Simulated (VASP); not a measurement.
# KScS2 (P1) in VASP: single point with PBEsol

Aim: the single point of KScS2 with PBEsol.

Everything below comes from runs of VASP 6.6.1. Logs are shortened: lines on timing, memory, paths and dates and some standing lists are left out, and cuts for length are marked.

**1. The cell of the first run**

The typed cell holds 16 atoms: a = 8.020 Å, b = 8.020 Å, c = 5.431 Å, α = 90.00°, β = 90.00°, γ = 90.00°.

**2. Single point, PBEsol**

INCAR

```
ALGO     = Normal         # electronic algorithm
EDIFF    = 1E-6           # SCF threshold, eV
ENCUT    = 520            # plane-wave cutoff, eV
GGA      = PS             # functional
ISIF     = 2              # what is computed and relaxed
ISMEAR   = -1             # smearing method
LASPH    = True           # aspherical terms in the spheres
LCHARG   = False          # write CHGCAR
LREAL    = Auto         
LWAVE    = False          # write WAVECAR
NBANDS   = 78             # bands
NELM     = 100            # most SCF steps
PREC     = Accurate       # precision mode
SIGMA    = 0.039          # smearing width, eV
```

KPOINTS

```
k-points
0
Gamma
  2 2 2
```

POSCAR

```
KScS2
1.0
    8.0196020000      0.0000000000      0.0000000000
    0.0000000000      8.0196020000      0.0000000000
    0.0000000000      0.0000000000      5.4310110000
K S Sc
4 8 4
Direct
   -0.0124830384      0.0121690578     -0.0272280796
   -0.0078384189      0.5084631382      0.0154833050
    0.4811332283     -0.0010428198      0.0041620243
    0.5043044530      0.5032490390     -0.0074801911
    0.0073380200     -0.0112075387      0.4897287080
    0.2432530941      0.2578843688     -0.0484941017
    0.0019356322      0.4946686880      0.4979780008
    0.2393288345      0.7559587122      0.0506441618
    0.5221649404      0.0059779775      0.5010914174
    0.7350937116      0.2368095075     -0.0398627438
    0.4826942783      0.5281441648      0.4996090047
    0.7484074646      0.7538216984      0.0353797847
    0.2771004097      0.2525543038      0.5349974434
    0.2621044037      0.7422586557      0.4664190516
    0.7612779288      0.2518835723      0.5507365019
    0.7650660220      0.7638564856      0.4578541638
```

Potentials or basis: VASP PAW PBE potentials, release 64 (K_sv, S, Sc_sv).

Started as:

```bash
> cat potpaw_PBE.64/K_sv/POTCAR potpaw_PBE.64/S/POTCAR potpaw_PBE.64/Sc_sv/POTCAR > POTCAR
> mpirun -np 1 vasp_std > vasp.out
```

OUTCAR:

```text
EDIFF = 1E-6
   ENCUT = 520
   GGA = PS
   ISIF = 2
   ISMEAR = -1
   LASPH = True
   LREAL = Auto
   NELM = 100
   PREC = Accurate

 ion  position               nearest neighbor table
   1  0.988  0.012  0.973-   5 2.63  10 2.71   5 2.82  12 2.84   6 2.85   8 2.91  15 3.50
   2  0.992  0.508  0.015-   7 2.62  12 2.78   8 2.81   7 2.81   6 2.87  10 3.01
   3  0.481  0.999  0.004-   9 2.72   9 2.75   8 2.76  10 2.80   6 2.83  12 2.91
   4  0.504  0.503  0.993-  11 2.69  11 2.77  12 2.82  10 2.83   6 2.88   8 2.95
   5  0.007  0.989  0.490-   1 2.63  16 2.66   1 2.82  14 2.85  15 2.91  13 3.04
   6  0.243  0.258  0.952-  13 2.28   3 2.83   1 2.85   2 2.87   4 2.88
   7  0.002  0.495  0.498-   2 2.62  15 2.76   2 2.81  16 2.88  14 2.89  13 2.95
   8  0.239  0.756  0.051-  14 2.27   3 2.76   2 2.81   1 2.91   4 2.95
   9  0.522  0.006  0.501-   3 2.72   3 2.75  16 2.76  15 2.76  13 2.79  14 2.98
  10  0.735  0.237  0.960-  15 2.24   1 2.71   3 2.80   4 2.83   2 3.01
  11  0.483  0.528  0.500-  14 2.47   4 2.69  13 2.76   4 2.77  16 2.96
  12  0.748  0.754  0.035-  16 2.30   2 2.78   4 2.82   1 2.84   3 2.91
  13  0.277  0.253  0.535-   6 2.28  11 2.76   9 2.79   7 2.95   5 3.04
  14  0.262  0.742  0.466-   8 2.27  11 2.47   5 2.85   7 2.89   9 2.98
  15  0.761  0.252  0.551-  10 2.24   7 2.76   9 2.76   5 2.91   1 3.50
  16  0.765  0.764  0.458-  12 2.30   5 2.66   9 2.76   7 2.88  11 2.96

  LATTYP: Found a simple tetragonal cell.
 ALAT       =     8.0196020000
 C/A-ratio  =     0.6772170240

  Lattice vectors:

 A1 = (   8.0196020000,   0.0000000000,   0.0000000000)
 A2 = (   0.0000000000,   8.0196020000,   0.0000000000)
 A3 = (   0.0000000000,   0.0000000000,   5.4310110000)

Analysis of symmetry for initial positions (statically):
=====================================================================
 Subroutine PRICEL returns:
 Original cell was already a primitive cell.

 Routine SETGRP: Setting up the symmetry group for a
 simple tetragonal supercell.

 Subroutine GETGRP returns: Found  1 space group operations
 (whereof  1 operations were pure point group operations)
 out of a pool of 16 trial point group operations.

The static configuration has the point symmetry C_1 .

Analysis of symmetry for dynamics (positions and initial velocities):
=====================================================================
 Subroutine PRICEL returns:
 Original cell was already a primitive cell.

 Routine SETGRP: Setting up the symmetry group for a
 simple tetragonal supercell.

 Subroutine GETGRP returns: Found  1 space group operations
 (whereof  1 operations were pure point group operations)
 out of a pool of 16 trial point group operations.

The dynamic configuration has the point symmetry C_1 .

 Subroutine INISYM returns: Found  1 space group operations
 (whereof  1 operations are pure point group operations),
 and found     1 'primitive' translations

----------------------------------------------------------------------------------------

                                     Primitive cell

  volume of cell :     349.2901

  direct lattice vectors                    reciprocal lattice vectors
     8.019602000  0.000000000  0.000000000     0.124694467  0.000000000  0.000000000
     0.000000000  8.019602000  0.000000000     0.000000000  0.124694467  0.000000000
     0.000000000  0.000000000  5.431011000     0.000000000  0.000000000  0.184127780

  length of vectors
     8.019602000  8.019602000  5.431011000     0.124694467  0.124694467  0.184127780

  position of ions in fractional coordinates (direct lattice)
     0.987516962  0.012169058  0.972771920
     0.992161581  0.508463138  0.015483305
     0.481133228  0.998957180  0.004162024
     0.504304453  0.503249039  0.992519809
     0.007338020  0.988792461  0.489728708
     0.243253094  0.257884369  0.951505898
[... 8 lines left out ...]
     0.761277929  0.251883572  0.550736502
     0.765066022  0.763856486  0.457854164

  ion indices of the primitive-cell ions
   primitive index   ion index
                 1           1
                 2           2
                 3           3
                 4           4
                 5           5
                 6           6
[... 8 lines left out ...]
                15          15
                16          16

----------------------------------------------------------------------------------------

 KPOINTS: k-points

Automatic generation of k-mesh.
 Grid dimensions read from file:
 generate k-points for:    2    2    2

 Generating k-lattice:

  Cartesian coordinates                     Fractional coordinates (reciprocal lattice)
     0.062347234  0.000000000  0.000000000     0.500000000  0.000000000  0.000000000
     0.000000000  0.062347234  0.000000000     0.000000000  0.500000000  0.000000000
     0.000000000  0.000000000  0.092063890     0.000000000  0.000000000  0.500000000

  Length of vectors
     0.062347234  0.062347234  0.092063890

  Shift w.r.t. Gamma in fractional coordinates (k-lattice)
     0.000000000  0.000000000  0.000000000

 Subroutine IBZKPT returns following result:
 ===========================================

 Found      8 irreducible k-points:

 Following reciprocal coordinates:
            Coordinates               Weight
  0.000000  0.000000  0.000000      1.000000
  0.500000  0.000000  0.000000      1.000000
  0.000000  0.500000  0.000000      1.000000
  0.500000  0.500000  0.000000      1.000000
  0.000000  0.000000  0.500000      1.000000
  0.500000  0.000000  0.500000      1.000000
  0.000000  0.500000  0.500000      1.000000
  0.500000  0.500000  0.500000      1.000000
   k-points           NKPTS =      8   k-points in BZ     NKDIM =      8   number of bands    NBANDS=     78
   number of dos      NEDOS =    301   number of ions     NIONS =     16
   total plane-waves  NPLWV = 144000
   dimension x,y,z NGX =    60 NGY =   60 NGZ =   40
   dimension x,y,z NGXF=   120 NGYF=  120 NGZF=   80
   ions per type =               4   8   4
   NGX,Y,Z   is equivalent  to a cutoff of  12.44, 12.44, 12.24 a.u.
   NGXF,Y,Z  is equivalent  to a cutoff of  24.88, 24.88, 24.49 a.u.
 SYSTEM =  unknown system
   PREC   = accura    normal or accurate (medium, high low for compatibility)
   ISTART =      0    job   : 0-new  1-cont  2-samecut
   ICHARG =      2    charge: 1-file 2-atom 10-const
   ISPIN  =      1    spin polarized calculation?
   LNONCOLLINEAR =      F non collinear calculations
   LSORBIT =      F    spin-orbit coupling
   LASPH  =      T    aspherical Exc in radial PAW
   ENCUT  =  520.0 eV  38.22 Ry    6.18 a.u.  14.91 14.91 10.10*2*pi/ulx,y,z
   NELM   =    100;   NELMIN=  2; NELMDL= -5     # of ELM steps
   EDIFF  = 0.1E-05   stopping-criterion for ELM
   LREAL  =      T    real-space projection
   EDIFFG = 0.1E-04   stopping-criterion for IOM
   NSW    =      0    number of steps for IOM
   IBRION =     -1    ionic relax: 0-MD 1-quasi-New 2-CG
   NFREE  =      0    steps in history (QN), initial steepest desc. (CG)
   ISIF   =      2    stress and relaxation
   ISYM   =      2    0-nonsym 1-usesym 2-fastsym
   POTIM  = 0.5000    time-step for ionic-motion
   TEBEG  =    0.0;   TEEND  =   0.0 temperature during run
   PSTRESS=    0.0 pullay stress
   NELECT =     128.0000    total number of electrons
   NUPDOWN=      -1.0000    fix difference up-down
   EMIN   =  10.00;   EMAX   =-10.00  energy-range for DOS
   EFERMI =   0.00;   METHOD = LEGACY
   ISMEAR =    -1;   SIGMA  =   0.04  broadening in eV -4-tet -1-fermi 0-gaus
   EFERMI_NEDOS =   21; number of points for ismear=-14 and -15
   IALGO  =     38    algorithm
   IMIX   =      4    mixing-type and parameters
     AMIX     =   0.40;   BMIX     =  1.00
     AMIX_MAG =   1.60;   BMIX_MAG =  1.00
  volume/ion in A,a.u.               =      21.83       147.32
  Fermi-wavevector in a.u.,A,eV,Ry     =   1.171519  2.213850 18.673412  1.372457
  Thomas-Fermi vector in A             =   2.307962
   LORBIT       =      0    0 simple, 1 ext, 2 COOP (PROOUT), +10 PAW based schemes
   GGA     = PS    functional components
   LHFCALC =     F    Hartree Fock is set to
   AEXX    =    0.0000 exact exchange contribution
   IVDW    =     0    specifies the selected vdW correction
   LEPSILON=     F    determine dielectric tensor
   LRPA    =     F    only Hartree local field effects (RPA)
 non-spin polarized calculation
  energy-cutoff  :      520.00
  volume of cell :      349.29
 maximum number of plane-waves:      9420
 NGX is ok and might be reduce to    60
   NGX = 29   NGY = 29   NGZ = 21

 number of electron     127.9999993 magnetization

 Free energy of the ion-electron system (eV)
  ---------------------------------------------------
  ext. energy  EPLUGINS =         0.00000000
  ---------------------------------------------------
  free energy    TOTEN  =       -86.06512293 eV

  energy without entropy =      -86.06507384  energy(sigma->0) =      -86.06509838

 E-fermi :   3.0466     XC(G=0):  -9.6793

 val. band max:        2.7253553961   @ k =   0.0000   0.0000   0.0000
 cond. band min:       3.3726639834   @ k =   0.0000   0.0000   0.0000
 fundamental gap:      0.6473085873
 Fermi energy:         3.0465912192

 k-point     1 :       0.0000    0.0000    0.0000
  band No.  band energies     occupation
      1     -46.9645      2.00000
      2     -46.8303      2.00000
      3     -46.7244      2.00000
      4     -46.5126      2.00000
      5     -25.7142      2.00000
      6     -25.6860      2.00000
[... 68 lines left out ...]
     75       5.2622      0.00000
     76       5.2930      0.00000

 k-point     2 :       0.5000    0.0000    0.0000
  band No.  band energies     occupation
      1     -46.9645      2.00000
      2     -46.8303      2.00000
      3     -46.7244      2.00000
      4     -46.5126      2.00000
      5     -25.7130      2.00000
      6     -25.6858      2.00000
[... 68 lines left out ...]
     75       5.3298      0.00000
     76       5.3655      0.00000

 k-point     3 :       0.0000    0.5000    0.0000
  band No.  band energies     occupation
      1     -46.9645      2.00000
      2     -46.8303      2.00000
      3     -46.7244      2.00000
      4     -46.5126      2.00000
      5     -25.7141      2.00000
      6     -25.6856      2.00000
[... 68 lines left out ...]
     75       5.2684      0.00000
     76       5.3625      0.00000

 k-point     4 :       0.5000    0.5000    0.0000
  band No.  band energies     occupation
      1     -46.9645      2.00000
      2     -46.8303      2.00000
      3     -46.7244      2.00000
      4     -46.5126      2.00000
      5     -25.7129      2.00000
      6     -25.6854      2.00000
[... 68 lines left out ...]
     75       5.1283      0.00000
     76       5.2020      0.00000

 k-point     5 :       0.0000    0.0000    0.5000
  band No.  band energies     occupation
      1     -46.9644      2.00000
      2     -46.8303      2.00000
      3     -46.7244      2.00000
      4     -46.5126      2.00000
      5     -25.7138      2.00000
      6     -25.6856      2.00000
[... 68 lines left out ...]
     75       5.5651      0.00000
     76       5.6158      0.00000

 k-point     6 :       0.5000    0.0000    0.5000
  band No.  band energies     occupation
      1     -46.9644      2.00000
      2     -46.8303      2.00000
      3     -46.7244      2.00000
      4     -46.5126      2.00000
      5     -25.7127      2.00000
      6     -25.6854      2.00000
[... 68 lines left out ...]
     75       5.6414      0.00000
     76       5.6962      0.00000

 k-point     7 :       0.0000    0.5000    0.5000
  band No.  band energies     occupation
      1     -46.9644      2.00000
      2     -46.8303      2.00000
      3     -46.7244      2.00000
      4     -46.5126      2.00000
      5     -25.7138      2.00000
      6     -25.6852      2.00000
[... 68 lines left out ...]
     75       5.6034      0.00000
     76       5.6853      0.00000

 k-point     8 :       0.5000    0.5000    0.5000
  band No.  band energies     occupation
      1     -46.9644      2.00000
      2     -46.8303      2.00000
      3     -46.7244      2.00000
      4     -46.5126      2.00000
      5     -25.7126      2.00000
      6     -25.6850      2.00000
[... 68 lines left out ...]
     75       5.5052      0.00000
     76       5.5496      0.00000
 [bands above 76 left out]

------------------------ aborting loop because EDIFF is reached ----------------------------------------

  FORCE on cell =-STRESS in cart. coord.  units (eV):
  Direction    XX          YY          ZZ          XY          YZ          ZX
  --------------------------------------------------------------------------------------
  -------------------------------------------------------------------------------------
  Total        1.1169810      0.4950621     25.1070413     -0.9404132     -0.2139843      0.3216377
  in kB        5.1235391      2.2708263    115.1648127     -4.3136310     -0.9815360      1.4753370
  external PRESSURE =      40.8530594 kB  Pullay stress =       0.0000000 kB

 VOLUME and BASIS-vectors are now :
 -----------------------------------------------------------------------------
  energy-cutoff  :      520.00
  volume of cell :      349.29
      direct lattice vectors                 reciprocal lattice vectors
     8.019602000  0.000000000  0.000000000     0.124694467  0.000000000  0.000000000
     0.000000000  8.019602000  0.000000000     0.000000000  0.124694467  0.000000000
     0.000000000  0.000000000  5.431011000     0.000000000  0.000000000  0.184127780

 POSITION                                       TOTAL-FORCE (eV/Angst)
 -----------------------------------------------------------------------------------
      7.91949      0.09759      5.28314         0.623387     -0.393369      1.125382
      7.95674      4.07767      0.08409         0.038774     -0.421892     -1.040766
      3.85850      8.01124      0.02260         0.182383     -0.154564     -0.158645
      4.04432      4.03586      5.39039        -0.105007      0.066014      0.466780
      0.05885      7.92972      2.65972        -0.223148      0.154434     -0.628696
      1.95079      2.06813      5.16764         0.090136      0.015208      0.373648
[... 8 lines left out ...]
      6.10515      2.02001      2.99106         0.417840     -0.214035     -1.222112
      6.13553      6.12582      2.48661         0.142879      0.250666      0.471264
 -----------------------------------------------------------------------------------
    total drift:                               -0.002572     -0.000109      0.009870

  FREE ENERGIE OF THE ION-ELECTRON SYSTEM (eV)
  ---------------------------------------------------
  free  energy   TOTEN  =       -86.0651229314 eV

  energy  without entropy=      -86.0650738361  energy(sigma->0) =      -86.06509838
```

Run time: 3.1 min. Hardware: 1 thread of Intel Xeon 6975P-C (Granite Rapids), shared host; peak memory 0.42 GiB.

Results:

```
Free energy            : -86.0651 eV
Pressure               : 4.1 GPa
Largest force          : 1.345 eV/Å
Band gap on the k mesh : 0.65 eV
```

Forces in eV/Å, atoms in the order of the input:
```
K    0.623 -0.393  1.125
K    0.039 -0.422 -1.041
K    0.182 -0.155 -0.159
K   -0.105  0.066  0.467
S   -0.223  0.154 -0.629
S    0.090  0.015  0.374
S   -0.226 -0.137  0.886
S   -0.023 -0.150 -0.721
S   -0.092  0.319  0.093
S   -0.043  0.777  0.787
S    0.285 -0.702 -0.212
S   -0.239  0.168 -0.326
Sc  -0.274  0.201 -0.537
Sc  -0.555  0.222  0.642
Sc   0.418 -0.214 -1.222
Sc   0.143  0.251  0.471
```

Caveat: the k points lie up to 0.58 Å⁻¹ apart; the atoms stand as in a frame of molecular dynamics; the PAW data sets were made with another functional, which shifts forces and pressure a little. A k mesh can miss the band edges.
